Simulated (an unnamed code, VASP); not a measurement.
# Two plane-wave programs on SbTe2O

```
Sb Te O
1.0
     4.03060    0.00000    0.00000
    -2.01530    3.49060    0.00000
     0.00000    0.00000    6.88747
Sb Te O
1 2 1
Cartesian
  2.0153 1.1635 3.4437
  0.0000 0.0000 1.4539
  0.0000 0.0000 5.4335
  0.0000 2.3271 0.0000
```

Change from the starting cell: species swapped into the BiPt2Pb type (P-6m2, No. 187).

Alike in both runs: functional PBE; k mesh 6 × 6 × 4; occupations gaussian, width 0.1 eV; no spin polarisation.

The unnamed code relaxed the structure, and its values are those at the end. VASP's run is a single point on that final structure, the one shown.

```csv
,VASP,unnamed code
version,VASP 6.6.1,unnamed code
potentials or method,"VASP PAW PBE potentials, release 64 (Sb, Te, O)","scalar-relativistic, plane waves, PAW"
plane-wave cutoff (eV),520,420
valence electrons in the cell,23,53
```

The unnamed code gave:

| Property | Result |
| --- | --- |
| gap on the k mesh at the Fermi level (eV) | none |
| pressure (GPa) | 0.0 |
| rms of the force components (eV/Å) | 0.003 |

Q: Which values does VASP return?

A: gap on the k mesh at the Fermi level (eV): none; pressure (GPa): -0.1; rms of the force components (eV/Å): 0.007.

A gap of «none» marks a metal or a gap that the smearing closes. VASP's potentials hold 23 valence electrons a cell and the unnamed code's 53, so a difference there can come from the potentials and not from the codes.

Spin-orbit coupling is off throughout.

Time and hardware:

|  | unnamed code | VASP |
| --- | --- | --- |
| wall time | 26 s | not given |
| run on | 1 thread | 1 core |
| processor | AMD EPYC 9R45 (Zen 5) | Intel Xeon Platinum 8488C (Sapphire Rapids) |
| launch command | `dft run input.yaml --threads 1 --pin off --max-ram 2560MiB --backend cpu --events-out ev --progress --plain --runs-dir out` | `mpirun -np 1 vasp_std > vasp.out` |

Each run was timed once on a shared host, so it is rough. The unnamed code's time covers its whole relaxation, of 9 steps. The unnamed code was a development build. These times show the scale of the cost.
